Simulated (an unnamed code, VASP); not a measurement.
**As: VASP beside the unnamed code**

Contents of INCAR:

```
  ALGO = Normal
  DIPOL = 0.5 0.5 0.336
  EDIFF = 1E-6
  ENCUT = 400
  GGA = PE
  GGA_COMPAT = False
  IDIPOL = 3
  ISIF = 2
  ISMEAR = -1
  LASPH = True
  LCHARG = False
  LDIPOL = True
  LREAL = False
  LWAVE = False
  NBANDS = 38
  NELM = 120
  NELMDL = -8
  PREC = Accurate
  SIGMA = 0.02
```

File KPOINTS:

```
k-points
0
Gamma
  6 8 1
```

POSCAR

```
As
1.0
    4.6871606320      0.0000000000      0.0000000000
    0.0000000000      3.5430515883      0.0000000000
    0.0000000000      0.0000000000     28.2703730404
As
4
Direct
    0.0706069046      0.0000000000      0.3780525463
    0.4293930954      0.5000000000      0.3780525463
    0.5706069046      0.5000000000      0.2940291405
    0.9293930954      0.0000000000      0.2940291405
```

Input for the unnamed code:

```yaml
crystal:
  lattice:
    - [4.687160632, 0.0, 0.0]
    - [0.0, 3.5430515883, 0.0]
    - [0.0, 0.0, 28.2703730404]
  atoms:
    - { symbol: As, position: [0.0706069046, 0.0, 0.3780525463] }
    - { symbol: As, position: [0.4293930954, 0.5, 0.3780525463] }
    - { symbol: As, position: [0.5706069046, 0.5, 0.2940291405] }
    - { symbol: As, position: [0.9293930954, 0.0, 0.2940291405] }
  periodic: [true, true, false]
kpoints:
  mp_grid: { grid: [6, 8, 1] }
  band_path:
    path:
      - [0.0, 0.0, 0.0]
      - [0.5, 0.0, 0.0]
      - [0.5, 0.5, 0.0]
      - [0.0, 0.5, 0.0]
      - [0.377604, 0.0, 0.0]
    npoints: 1
hamiltonian:
  xc: pbe
scf:
  occupations: { method: fermi_dirac, width: 0.02 }
  n_extra_bands: 5
output:
  forces: true
  stress: true
  eigenvalues: true
```

Change from the starting cell: hydrostatic strain -2.5%.

Alike in both runs: task single point; functional PBE; k mesh 6 × 8 × 1; occupations fermi-dirac, width 0.02 eV; no spin polarisation.

|  | VASP | unnamed code |
| --- | --- | --- |
| version | VASP 6.6.1 | unnamed code |
| potentials or method | VASP PAW PBE potentials, release 64 (As_d) | plane waves, PAW |
| plane-wave cutoff (eV) | 400 | 420 |
| valence electrons in the cell | 60 | 60 |

The unnamed code gave:

- rms of the force components (eV/Å): 0.220

**Question.** Which values does VASP return?

**Answer.** rms of the force components (eV/Å): 0.226.

Atom by atom the forces differ by 0.007 eV/Å (rms over components).

Cost of the runs:

- unnamed code: 2 s of wall time on 4 threads of an AMD EPYC 9R45 (Zen 5), started by `dft run input.yaml --threads 4 --pin off --max-ram 5529MiB --backend cpu --events-out ev --progress --plain --runs-dir out`.

Each run was timed once on a host shared with other jobs, which can slow it. A run may also have computed things that aren't shown. The unnamed code was a development build.
